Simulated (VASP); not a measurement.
A run of VASP 6.6.1 is set up as follows.

File INCAR:

```
ALGO = Normal
EDIFF = 1E-6
ENCUT = 500
GGA = PE
GGA_COMPAT = F
ISIF = 2
ISMEAR = 0
LASPH = T
LCHARG = T
LELF = T
LREAL = F
LVHAR = T
LWAVE = F
NBANDS = 16
NELM = 120
PREC = Accurate
SIGMA = 0.1
```

The input KPOINTS:

```
k-points
0
Gamma
  10 10 10
```

POSCAR

```
InAs
1.0
    0.0000000000      3.0816602484      3.1396588729
    3.0816602484      0.0000000000      3.1396588729
    3.0816602484      3.0816602484      0.0000000000
In As
1 1
Direct
    0.0000000000      0.0000000000      0.0000000000
    0.2500000000      0.2500000000      0.2500000000
```

Potentials or basis: VASP PAW PBE potentials, release 64 (In_d, As).

Run with:

```sh
$ cat potpaw_PBE.64/In_d/POTCAR potpaw_PBE.64/As/POTCAR > POTCAR
$ mpirun -np 1 vasp_std > vasp.out
```

(1) Predict the band gap on the k mesh.

(2) What does it give for the pressure?

## Answers

(1) zero (filled and empty bands touch).

(2) -0.3 GPa.

Caveat: the cell differs from its parent crystal (strained cell); semilocal functionals underestimate gaps, and a narrow one can read as zero; spin-orbit coupling is left out, which moves the levels of the heavy elements.

The PBE single point behind this (2 atoms in its input) took 47 s of wall time on one MPI rank of Intel Xeon 8481C. The host was shared, so the time is rough.
